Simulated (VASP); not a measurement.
# Ta2N (P-3m1) in VASP: a series of runs, part 2 of 2

VASP 6.6.1. The steps go on from the part before.

## (3) Relaxation of cell and atoms, PBEsol, target pressure 5 GPa, at which the enthalpy is minimised

Contents of INCAR:

```
PREC = Accurate ; ENCUT = 600
EDIFF = 1E-6 ; ISMEAR = -1
SIGMA = 0.05 ; LREAL = False
LASPH = True ; NELM = 100
ALGO = Normal ; ISIF = 3
LWAVE = False ; LCHARG = False
GGA = PS ; IBRION = 2
NSW = 60 ; EDIFFG = -0.01
PSTRESS = 50.0
```

Contents of KPOINTS:

```
regular mesh
0
Gamma
  10 10 6
```

Contents of POSCAR:

```
Ta2N
1.0
    3.1128615060      0.0000000000      0.0000000000
   -1.5564307530      2.6958171426      0.0000000000
    0.0000000000      0.0000000000      4.8698410000
Ta N
2 1
Direct
    0.3333333333      0.6666666667      0.2547110000
    0.6666666667      0.3333333333      0.7452890000
    0.0000000000      0.0000000000      0.0000000000
```

Potentials or basis: VASP PAW PBE potentials, release 64 (Ta_pv, N).

Started as:

```sh
cat potpaw_PBE.64/Ta_pv/POTCAR potpaw_PBE.64/N/POTCAR > POTCAR
mpirun -np 1 vasp_std > vasp.out
```

Wall time 5 min (1 thread of Intel Xeon Platinum 8259CL at 2.50GHz (Skylake/Cascade Lake), shared host); peak memory 0.22 GiB.

Results (log left out):

- Free energy: -36.4869 eV
- Relaxed volume: 12.99 Å³/atom
- Relaxed cell: a = 3.057 Å, b = 3.057 Å, c = 4.817 Å, α = 90.00°, β = 90.00°, γ = 120.00°
- Space group after relaxing (to 0.1 Å): P-3m1 (No. 164)
- Energy change on relaxing (the run minimises the enthalpy): -8.1 meV/atom
- Ionic steps: 11
- Pressure after relaxing: 5.1 GPa
- Largest force after relaxing: 0.007 eV/Å
- Band gap on the k mesh: zero (an odd number of electrons rules out a gap without spin polarisation)

Forces on the atoms (eV/Å):
```
Ta   0.000  0.000 -0.007
Ta   0.000  0.000  0.007
N    0.000  0.000  0.000
```

Step by step:
```csv
step,energy change (eV),largest force (eV/Å),pressure (GPa),volume (Å³)
1,0.0000,0.2488,-8.71,40.87
2,0.8520,1.5358,60.13,34.35
3,-0.0279,0.0736,4.20,39.12
4,-0.0258,0.0896,4.77,39.05
5,-0.0247,0.0980,5.07,39.01
6,-0.0244,0.0307,5.16,38.98
7,-0.0237,0.0305,5.19,38.96
8,-0.0260,0.0349,4.57,39.03
9,-0.0253,0.0330,4.77,39.00
10,-0.0232,0.0245,5.40,38.93
11,-0.0244,0.0072,5.07,38.97
```

Final structure:
```cif
data_structure
_symmetry_space_group_name_H-M 'P 1'
_symmetry_Int_Tables_number 1
_cell_length_a 3.0566
_cell_length_b 3.0566
_cell_length_c 4.8165
_cell_angle_alpha 90.000
_cell_angle_beta 90.000
_cell_angle_gamma 120.000
_cell_volume 38.97
loop_
_atom_site_label
_atom_site_type_symbol
_atom_site_fract_x
_atom_site_fract_y
_atom_site_fract_z
_atom_site_occupancy
Ta1 Ta 0.33333 0.66667 0.25558 1
Ta2 Ta 0.66667 0.33333 0.74442 1
N1 N 0.00000 0.00000 0.00000 1
```

Levels at points of the mesh, in eV from the Fermi level:
```
           k point  band 12  band 13  band 14  band 15  band 16  band 17
(0.00, 0.00, 0.00)    -0.78    -0.26    -0.26     0.29     0.34     0.34
(0.50, 0.00, 0.00)    -2.64    -1.30     1.78     2.09     4.03     4.26
(0.00, 0.00, 0.50)    -2.65    -1.17    -1.17     1.87     2.23     2.43
(0.50, 0.00, 0.50)    -2.14    -2.10    -0.34     0.77     3.59     3.84
```

Caveat: the cell is relaxed towards a set pressure, so the run minimises the enthalpy, not the energy; the PAW data sets were made with another functional, which shifts forces and pressure a little; spin-orbit coupling is left out, which moves the levels of the heavy elements.

## (4) Relaxation of cell and atoms, PBEsol, target pressure 10 GPa, at which the enthalpy is minimised

Contents of INCAR:

```
SYSTEM = Ta2N
ALGO     = Normal         ! electronic algorithm
EDIFF    = 1E-6           ! SCF threshold, eV
EDIFFG   = -0.01          ! ionic threshold
ENCUT    = 600            ! plane-wave cutoff, eV
GGA      = PS             ! functional
IBRION   = 2              ! ionic algorithm
ISIF     = 3              ! what is computed and relaxed
ISMEAR   = -1             ! smearing method
LASPH    = .True.         ! aspherical terms in the spheres
LCHARG   = .False.        ! write CHGCAR
LREAL    = .False.        ! projectors in reciprocal space
LWAVE    = .False.        ! write WAVECAR
NELM     = 80             ! most SCF steps
NSW      = 60             ! ionic steps
PREC     = Accurate       ! precision mode
PSTRESS  = 100.0        
SIGMA    = 0.05           ! smearing width, eV
```

Contents of KPOINTS:

```
k-points
0
Gamma
  10 10 6
  0 0 0
```

POSCAR is that of step 3.

Started as:

```sh
cat potpaw_PBE.64/Ta_pv/POTCAR potpaw_PBE.64/N/POTCAR > POTCAR
mpirun -np 1 vasp_std > vasp.out
```

Wall time 5.6 min (1 thread of Intel Xeon Platinum 8259CL at 2.50GHz (Skylake/Cascade Lake), shared host); peak memory 0.23 GiB.

It converged, with:

| Quantity | Value |
| --- | --- |
| Free energy | -36.4589 eV |
| Relaxed volume | 12.79 Å³/atom |
| Relaxed cell | a = 3.039 Å, b = 3.039 Å, c = 4.798 Å, α = 90.00°, β = 90.00°, γ = 120.00° |
| Space group after relaxing (to 0.1 Å) | P-3m1 (No. 164) |
| Energy change on relaxing (the run minimises the enthalpy) | +1.2 meV/atom |
| Ionic steps | 12 |
| Pressure after relaxing | 10.1 GPa |
| Largest force after relaxing | 0.010 eV/Å |
| Band gap on the k mesh | zero (an odd number of electrons rules out a gap without spin polarisation) |

Forces on the atoms (eV/Å):
```
Ta   0.000  0.000 -0.010
Ta   0.000  0.000  0.010
N    0.000  0.000  0.000
```

The path:
| step | energy change (eV) | largest force (eV/Å) | pressure (GPa) | volume (Å³) |
| --- | --- | --- | --- | --- |
| 1 | 0.0000 | 0.2488 | -8.71 | 40.87 |
| 2 | 1.9370 | 2.3992 | 100.59 | 32.16 |
| 3 | -0.0086 | 0.1528 | 8.40 | 38.62 |
| 4 | -0.0009 | 0.1821 | 9.60 | 38.49 |
| 5 | 0.0020 | 0.1922 | 9.99 | 38.44 |
| 6 | 0.0034 | 0.0234 | 10.09 | 38.39 |
| 7 | 0.0042 | 0.0232 | 10.10 | 38.37 |
| 8 | 0.0020 | 0.0248 | 9.79 | 38.40 |
| 9 | 0.0015 | 0.0255 | 9.70 | 38.41 |
| 10 | 0.0016 | 0.0253 | 9.72 | 38.41 |
| 11 | 0.0085 | 0.0291 | 10.73 | 38.30 |
| 12 | 0.0036 | 0.0097 | 10.06 | 38.37 |

Final structure:
```xyz
3
Lattice="3.0390 0.0000 0.0000 -1.5195 2.6319 0.0000 0.0000 0.0000 4.7979" Properties=species:S:1:pos:R:3 pbc="T T T"
Ta    0.0000    1.7546    1.2302
Ta    1.5195    0.8773    3.5677
N     0.0000    0.0000    0.0000
```

Levels at points of the mesh, in eV from the Fermi level:
```csv
k point,band 10,band 11,band 12,band 13,band 14,band 15,band 16,band 17
"(0.00, 0.00, 0.00)",-6.25,-4.93,-0.82,-0.27,-0.27,0.26,0.36,0.36
"(0.50, 0.00, 0.00)",-6.60,-4.91,-2.66,-1.27,1.77,2.14,4.15,4.37
"(0.00, 0.00, 0.50)",-6.45,-3.15,-2.64,-1.18,-1.18,1.89,2.35,2.50
"(0.50, 0.00, 0.50)",-6.30,-3.51,-2.15,-2.10,-0.39,0.76,3.70,3.96
```

Caveat: the cell is relaxed towards a set pressure, so the run minimises the enthalpy, not the energy; the PAW data sets were made with another functional, which shifts forces and pressure a little; spin-orbit coupling is left out, which moves the levels of the heavy elements.

## (5) Relaxation of cell and atoms, PBEsol, target pressure 20 GPa, at which the enthalpy is minimised

Contents of INCAR:

```
  ALGO = Normal
  EDIFF = 1E-7
  EDIFFG = -0.01
  ENCUT = 600
  GGA = PS
  IBRION = 2
  ISIF = 3
  ISMEAR = -1
  LASPH = T
  LCHARG = F
  LREAL = F
  LWAVE = F
  NELM = 100
  NSW = 60
  PREC = Accurate
  PSTRESS = 200.0
  SIGMA = 0.05
```

Contents of KPOINTS:

```
k-points
0
Gamma
  10 10 6
```

POSCAR is that of step 4.

Started as:

```sh
cat potpaw_PBE.64/Ta_pv/POTCAR potpaw_PBE.64/N/POTCAR > POTCAR
mpirun -np 1 vasp_std > vasp.out
```

Run time: 7.5 min. Hardware: 1 thread of Intel Xeon Platinum 8259CL at 2.50GHz (Skylake/Cascade Lake), shared host; peak memory 0.23 GiB.

Results (log left out):

```yaml
Free_energy: -36.3602 eV
Relaxed_volume: 12.44 Å³/atom
Relaxed_cell: a = 3.008 Å, b = 3.008 Å, c = 4.762 Å, α = 90.00°, β = 90.00°, γ = 120.00°
Space_group_after_relaxing_to_0.1_Å: P-3m1 (No. 164)
Energy_change_on_relaxing_the_run_minimises_the_enthalpy: +34.1 meV/atom
Ionic_steps: 14
Pressure_after_relaxing: 20.0 GPa
Band_gap_on_the_k_mesh: zero (an odd number of electrons rules out a gap without spin polarisation)
```

Step by step:
```
step  energy change (eV)  largest force (eV/Å)  pressure (GPa)  volume (Å³)
   1              0.0000                0.2484           -8.70        40.87
   2              5.8854                4.8318          219.94        28.07
   3              0.0513                0.2845           15.79        37.82
   4              0.0824                0.3490           18.68        37.53
   5              0.0967                0.3764           19.90        37.42
   6              0.1030                0.0546           20.00        37.32
   7              0.1023                0.0266           19.98        37.32
   8              0.1037                0.0225           20.11        37.30
   9              0.1045                0.0207           20.15        37.30
  10              0.1046                0.0205           20.16        37.29
  11              0.0971                0.0014           19.58        37.36
  12              0.1018                0.0125           19.94        37.32
  13              0.1029                0.0111           20.06        37.31
  14              0.1024                0.0004           20.01        37.31
```

Final structure:
```cif
data_structure
_symmetry_space_group_name_H-M 'P 1'
_symmetry_Int_Tables_number 1
_cell_length_a 3.0080
_cell_length_b 3.0080
_cell_length_c 4.7619
_cell_angle_alpha 90.000
_cell_angle_beta 90.000
_cell_angle_gamma 120.000
_cell_volume 37.31
loop_
_atom_site_label
_atom_site_type_symbol
_atom_site_fract_x
_atom_site_fract_y
_atom_site_fract_z
_atom_site_occupancy
Ta1 Ta 0.33333 0.66667 0.25761 1
Ta2 Ta 0.66667 0.33333 0.74239 1
N1 N 0.00000 0.00000 0.00000 1
```

Levels at points of the mesh, in eV from the Fermi level:
```tsv
k point	band 10	band 11	band 12	band 13	band 14	band 15	band 16	band 17
(0.00, 0.00, 0.00)	-6.34	-4.92	-0.88	-0.28	-0.28	0.22	0.41	0.41
(0.50, 0.00, 0.00)	-6.72	-5.08	-2.69	-1.22	1.77	2.25	4.36	4.56
(0.00, 0.00, 0.50)	-6.55	-3.30	-2.62	-1.21	-1.21	1.94	2.56	2.63
(0.50, 0.00, 0.50)	-6.38	-3.61	-2.15	-2.09	-0.47	0.76	3.91	4.17
```

Caveat: the cell is relaxed towards a set pressure, so the run minimises the enthalpy, not the energy; the PAW data sets were made with another functional, which shifts forces and pressure a little; spin-orbit coupling is left out, which moves the levels of the heavy elements.

## (6) Summary

```tsv
cell	gap on the mesh (eV)	pressure (GPa)	largest force (eV/Å)
relaxed to 2 GPa	none	2.0	0.01
relaxed to 5 GPa	none	5.1	0.01
relaxed to 10 GPa	none	10.1	0.01
relaxed to 20 GPa	none	20.0	-
```

Alike in all rows: task relaxation of cell and atoms; level PBEsol; potentials or basis VASP PAW PBE potentials, release 64 (Ta_pv, N); no spin polarisation; k mesh 10 × 10 × 6; cutoff (eV) 600; smearing fermi-dirac 0.05 eV.

Caveats: the cell is relaxed towards a set pressure, so the run minimises the enthalpy, not the energy; the PAW data sets were made with another functional, which shifts forces and pressure a little; spin-orbit coupling is left out, which moves the levels of the heavy elements.

Total energies depend on the potentials used, so only differences within one code and one set of settings carry meaning.
